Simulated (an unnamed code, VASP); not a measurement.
## Li2O: VASP beside the unnamed code

File INCAR:

```
SYSTEM = Li2O
ALGO = Normal
EDIFF = 1E-7
EDIFFG = -0.001
ENCUT = 750
GGA = PE
GGA_COMPAT = .False.
IBRION = 2
ISIF = 3
ISMEAR = 0
LASPH = .True.
LCHARG = .False.
LREAL = .False.
LWAVE = .False.
NELM = 120
NELMIN = 4
NSW = 80
PREC = Accurate
SIGMA = 0.01
```

Contents of KPOINTS:

```
k-points
0
Gamma
  8 8 8
  0 0 0
```

Contents of POSCAR:

```
Li2O
1.0
    0.0000000000      2.3131900688      2.3131900688
    2.3131900688      0.0000000000      2.3131900688
    2.3131900688      2.3131900688      0.0000000000
Li O
2 1
Direct
    0.7500000000      0.7500000000      0.7500000000
    0.2500000000      0.2500000000      0.2500000000
    0.5000000000      0.5000000000      0.5000000000
```

Input for the unnamed code:

```yaml
crystal:
  lattice:
    - [0.0, 2.3131900688, 2.3131900688]
    - [2.3131900688, 0.0, 2.3131900688]
    - [2.3131900688, 2.3131900688, 0.0]
  atoms:
    - { symbol: Li, position: [0.75, 0.75, 0.75] }
    - { symbol: Li, position: [0.25, 0.25, 0.25] }
    - { symbol: O, position: [0.5, 0.5, 0.5] }
basis:
  ecutwfc: 420
kpoints:
  mp_grid: { grid: [8, 8, 8] }
hamiltonian:
  xc: pbe
scf:
  occupations: { method: fixed }
output:
  forces: true
  stress: true
  eigenvalues: true
relax:
  adjacent_minimum: "off"
  f_tol: 0.001
  max_steps: 60
  cell: { stress_tol: 0.01 }
```

Alike in both runs: task relaxation of cell and atoms; functional PBE; k mesh 8 × 8 × 8; no spin polarisation.

|  | VASP | unnamed code |
| --- | --- | --- |
| version | VASP 6.6.1 | unnamed code |
| potentials or method | VASP PAW PBE potentials, release 64 (Li_sv, O), cutoff 750 eV | scalar-relativistic, plane waves, PAW |
| occupations | gaussian, width 0.01 eV | fixed |
| valence electrons in the cell | 12 | 12 |

|  | VASP | unnamed code | unnamed code less VASP |
| --- | --- | --- | --- |
| gap on the k mesh at the Fermi level, each at its own relaxed structure (eV) | 4.98 | 4.98 | +0.005 |
| relaxed volume (Å³/atom) | 8.22 | 8.25 | +0.034 |
| relaxed cell length with the largest relative difference (Å) | 3.267 | 3.271 | +0.0045 |

Time and hardware:

|  | VASP | unnamed code |
| --- | --- | --- |
| wall time | not given | 1.8 s |
| run on | 1 core | 1 thread |
| processor | Intel Xeon 6975P-C (Granite Rapids) | Arm Neoverse V2 |
| launch command | `mpirun -np 1 vasp_std > vasp.out` | `dft run input.yaml --threads 1 --pin off --max-ram 2048MiB --backend cpu --events-out ev --progress --plain --runs-dir out` |

Each time is that of a single run on a shared host, so it is rough. The unnamed code's time covers its whole relaxation, of 3 steps. The unnamed code was a development build. These times show the scale of the cost.
